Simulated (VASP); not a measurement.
# SnO2 in VASP: a series of runs, part 2 of 2

VASP 6.6.1. Earlier steps stand in the parts before.

### 4 Single point, PBE

INCAR

```
SYSTEM = SnO2
PREC = Accurate
ENCUT = 520
EDIFF = 1E-6
ISMEAR = 0
SIGMA = 0.05
LREAL = .FALSE.
LASPH = .TRUE.
NELM = 80
ALGO = Normal
ISIF = 2
LWAVE = .FALSE.
LCHARG = .TRUE.
GGA = PE
LELF = .TRUE.
LVHAR = .TRUE.
NBANDS = 35
```

KPOINTS

```
regular mesh
0
G
  6 6 8
  0 0 0
```

POSCAR

```
SnO2
1.0
    4.7289933970      0.0000000000      0.0000000000
    0.0000000000      4.7290067813      0.0000000000
    0.0000000000      0.0000000000      3.3746096881
Sn O
2 4
Direct
    0.5000000000      0.5000000000      0.5000000000
    0.0000000000      0.0000000000      0.0000000000
    0.3431888489      0.3432467413      0.0000000000
    0.8431888489      0.1567532587      0.5000000000
    0.1568111511      0.8432467413      0.5000000000
    0.6568111511      0.6567532587      0.0000000000
```

Potentials or basis: VASP PAW PBE potentials, release 64 (Sn_d, O).

On the command line:

```bash
cat potpaw_PBE.64/Sn_d/POTCAR potpaw_PBE.64/O/POTCAR > POTCAR
mpirun -np 1 vasp_std > vasp.out
```

OUTCAR:

```text
SYSTEM = SnO2
   PREC = Accurate
   ENCUT = 520
   EDIFF = 1E-6
   ISMEAR = 0
   LREAL = .FALSE.
   LASPH = .TRUE.
   NELM = 80
   ISIF = 2
   GGA = PE

 ion  position               nearest neighbor table
   1  0.500  0.500  0.500-   3 1.99   6 1.99   3 1.99   6 1.99   5 2.30   4 2.30   2 3.75   2 3.75
                             2 3.75   2 3.75   2 3.75   2 3.75   2 3.75   2 3.75
   2  0.000  0.000  0.000-   4 1.99   5 1.99   4 1.99   5 1.99   3 2.30   6 2.30   1 3.75   1 3.75
                             1 3.75   1 3.75   1 3.75   1 3.75   1 3.75   1 3.75
   3  0.343  0.343  0.000-   1 1.99   1 1.99   2 2.30
   4  0.843  0.157  0.500-   2 1.99   2 1.99   1 2.30
   5  0.157  0.843  0.500-   2 1.99   2 1.99   1 2.30
   6  0.657  0.657  0.000-   1 1.99   1 1.99   2 2.30

  LATTYP: Found a simple tetragonal cell.
 ALAT       =     4.7289933970
 C/A-ratio  =     0.7136000000

  Lattice vectors:

 A1 = (   4.7289933970,   0.0000000000,   0.0000000000)
 A2 = (   0.0000000000,   4.7290067813,   0.0000000000)
 A3 = (   0.0000000000,   0.0000000000,   3.3746096881)

Analysis of symmetry for initial positions (statically):
[... 188 lines left out ...]
 Fermi energy:         6.0169888990

 k-point     1 :       0.0000    0.0000    0.0000
  band No.  band energies     occupation
      1     -15.7073      2.00000
      2     -15.4236      2.00000
      3     -14.6225      2.00000
      4     -14.6225      2.00000
      5     -14.5735      2.00000
      6     -14.5051      2.00000
[... 901 lines left out ...]
     34      16.7717      0.00000
     35      18.3351      0.00000

 [... further k-points ...]

------------------------ aborting loop because EDIFF is reached ----------------------------------------

  FORCE on cell =-STRESS in cart. coord.  units (eV):
  Direction    XX          YY          ZZ          XY          YZ          ZX
  --------------------------------------------------------------------------------------
  -------------------------------------------------------------------------------------
  Total        7.3378414      7.3278400      7.4840185      0.0000000      0.0000000      0.0000000
  in kB      155.7817965    155.5694672    158.8851248      0.0000000      0.0000000      0.0000000
  external PRESSURE =     156.7454629 kB  Pullay stress =       0.0000000 kB

 VOLUME and BASIS-vectors are now :
 -----------------------------------------------------------------------------
  energy-cutoff  :      520.00
  volume of cell :       75.47
      direct lattice vectors                 reciprocal lattice vectors
     4.728993397  0.000000000  0.000000000     0.211461492  0.000000000  0.000000000
     0.000000000  4.729006781  0.000000000     0.000000000  0.211460894  0.000000000
     0.000000000  0.000000000  3.374609688     0.000000000  0.000000000  0.296330566

 POSITION                                       TOTAL-FORCE (eV/Angst)
 -----------------------------------------------------------------------------------
      2.36450      2.36450      1.68730        -0.000000     -0.000000      0.000000
      0.00000      0.00000      0.00000        -0.000000     -0.000000      0.000000
      1.62294      1.62322      0.00000        -4.700554     -4.699607     -0.000000
      3.98743      0.74129      1.68730        -4.700554      4.699607      0.000000
      0.74156      3.98772      1.68730         4.700554     -4.699607      0.000000
      3.10606      3.10579      0.00000         4.700554      4.699607      0.000000
 -----------------------------------------------------------------------------------
    total drift:                               -0.000000      0.000000      0.000000

  FREE ENERGIE OF THE ION-ELECTRON SYSTEM (eV)
  ---------------------------------------------------
  free  energy   TOTEN  =       -34.3332554505 eV

  energy  without entropy=      -34.3332554500  energy(sigma->0) =      -34.33325545
```

stdout:

```text
POSCAR found type information on POSCAR SnO
 POSCAR found :  2 types and       6 ions
 scaLAPACK will be used
 LDA part: xc-table for (Slater+PW92), standard interpolation
 POSCAR, INCAR and KPOINTS ok, starting setup
 FFT: planning ... GRIDC
 FFT: planning ... GRID_SOFT
 FFT: planning ... GRID
 WAVECAR not read
 entering main loop
```

It took 2.3 min on 1 thread of Intel Xeon Platinum 8375C at 2.90GHz (Ice Lake), shared host; peak memory 0.3 GiB.

What came out:

- Free energy: -34.3333 eV
- Pressure: 15.7 GPa
- Largest force: 6.647 eV/Å
- Band gap on the k mesh: 0.37 eV (least direct gap 0.57 eV)

Forces in eV/Å, atoms in the order of the input:
```
Sn   0.000  0.000  0.000
Sn   0.000  0.000  0.000
O   -4.701 -4.700  0.000
O   -4.701  4.700  0.000
O    4.701 -4.700  0.000
O    4.701  4.700  0.000
```

Caveat: the cell stands under pressure; semilocal functionals underestimate gaps, and a narrow one can read as zero; spin-orbit coupling is left out, which moves the levels of the heavy elements; forces of over 1 eV/Å act on the atoms, so gaps and moduli don't describe the material at rest.

### 5 Single point, PBE

INCAR

```
ALGO     = Normal         # electronic algorithm
EDIFF    = 1E-6           # SCF threshold, eV
ENCUT    = 520            # plane-wave cutoff, eV
GGA      = PE             # functional
ISIF     = 2              # what is computed and relaxed
ISMEAR   = 0              # smearing method
LASPH    = True           # aspherical terms in the spheres
LCHARG   = False          # write CHGCAR
LREAL    = False          # projectors in reciprocal space
LWAVE    = False          # write WAVECAR
NBANDS   = 35             # bands
NELM     = 80             # most SCF steps
PREC     = Accurate       # precision mode
SIGMA    = 0.05           # smearing width, eV
```

KPOINTS

```
k-points
0
Gamma
  6 6 8
```

POSCAR

```
SnO2
1.0
    4.7774634334      0.0000000000      0.0000000000
    0.0000000000      4.7774769549      0.0000000000
    0.0000000000      0.0000000000      3.3064824423
Sn O
2 4
Direct
    0.5000000000      0.5000000000      0.5000000000
    0.0000000000      0.0000000000      0.0000000000
    0.2699560347      0.2700139271      0.0000000000
    0.7699560347      0.2299860729      0.5000000000
    0.2300439653      0.7700139271      0.5000000000
    0.7300439653      0.7299860729      0.0000000000
```

On the command line:

```bash
cat potpaw_PBE.64/Sn_d/POTCAR potpaw_PBE.64/O/POTCAR > POTCAR
mpirun -np 1 vasp_std > vasp.out
```

Run time: 2.5 min. Hardware: 1 thread of Intel Xeon Platinum 8375C at 2.90GHz (Ice Lake), shared host; peak memory 0.29 GiB.

It converged, with:

```
Free energy            : -34.7926 eV
Pressure               : 13.1 GPa
Largest force          : 5.166 eV/Å
Band gap on the k mesh : 0.46 eV
```

Forces on the atoms (eV/Å):
```
Sn   0.000  0.000  0.000
Sn   0.000  0.000  0.000
O    3.653  3.653  0.000
O    3.653 -3.653  0.000
O   -3.653  3.653  0.000
O   -3.653 -3.653  0.000
```

Stress tensor (GPa, compression positive):
```
20.18  0.00  0.00
 0.00 20.20  0.00
 0.00  0.00 -1.06
```

Levels at points of the mesh, in eV from the valence-band top:
| k point | band 23 | band 24 | band 25 | band 26 | band 27 | band 28 | band 29 | band 30 |
| --- | --- | --- | --- | --- | --- | --- | --- | --- |
| (0.00, 0.00, 0.00) | -1.11 | -0.86 | -0.86 | 0.00 | 0.46 | 5.70 | 5.70 | 7.02 |
| (0.50, 0.00, 0.00) | -1.20 | -1.20 | -0.55 | -0.55 | 4.11 | 4.11 | 7.35 | 7.35 |
| (0.00, 0.50, 0.00) | -1.20 | -1.20 | -0.55 | -0.55 | 4.11 | 4.11 | 7.35 | 7.35 |
| (0.50, 0.50, 0.00) | -1.41 | -1.41 | -0.85 | -0.85 | 5.16 | 5.16 | 7.36 | 7.36 |
| (0.00, 0.00, 0.50) | -1.65 | -1.65 | -1.24 | -1.24 | 5.28 | 5.28 | 8.09 | 8.09 |
| (0.50, 0.00, 0.50) | -1.07 | -1.07 | -0.66 | -0.66 | 5.82 | 5.82 | 6.44 | 6.44 |
| (0.00, 0.50, 0.50) | -1.07 | -1.07 | -0.65 | -0.65 | 5.82 | 5.82 | 6.44 | 6.44 |
| (0.50, 0.50, 0.50) | -0.74 | -0.74 | -0.62 | -0.62 | 2.88 | 2.88 | 9.24 | 9.24 |

Caveat: the stress differs along the axes, from -1 to 20 GPa; semilocal functionals underestimate gaps, and a narrow one can read as zero; spin-orbit coupling is left out, which moves the levels of the heavy elements; forces of over 1 eV/Å act on the atoms, so gaps and moduli don't describe the material at rest.

### 6 Overview

```csv
cell,gap on the mesh (eV),pressure (GPa),largest force (eV/Å)
"a = 4.777, b = 4.777, c = 3.306 Å, 6 atoms, atomic positions A",0.70,19.3,6.79
"a = 4.777, b = 4.777, c = 3.306 Å, 6 atoms, atomic positions B",0.82,7.7,3.52
"a = 4.729, b = 4.729, c = 3.375 Å, 6 atoms, atomic positions A",0.37,15.7,6.65
"a = 4.777, b = 4.777, c = 3.306 Å, 6 atoms, atomic positions C",0.46,13.1,5.17
```

Alike in all rows: task single point; level PBE; potentials or basis VASP PAW PBE potentials, release 64 (Sn_d, O); no spin polarisation; k mesh 6 × 6 × 8; cutoff (eV) 520; smearing gaussian 0.05 eV.

Caveats: spin-orbit coupling is left out, which moves the levels of the heavy elements; forces of over 1 eV/Å act on the atoms, so gaps and moduli don't describe the material at rest; semilocal functionals underestimate gaps, and a narrow one can read as zero (at least some runs); the cell stands under pressure (at least some runs); the stress differs along the axes, from 17 to 24 GPa (at least some runs); the stress differs along the axes, from -1 to 20 GPa (at least some runs).

Absolute energies hang on the potentials; compare differences alone.
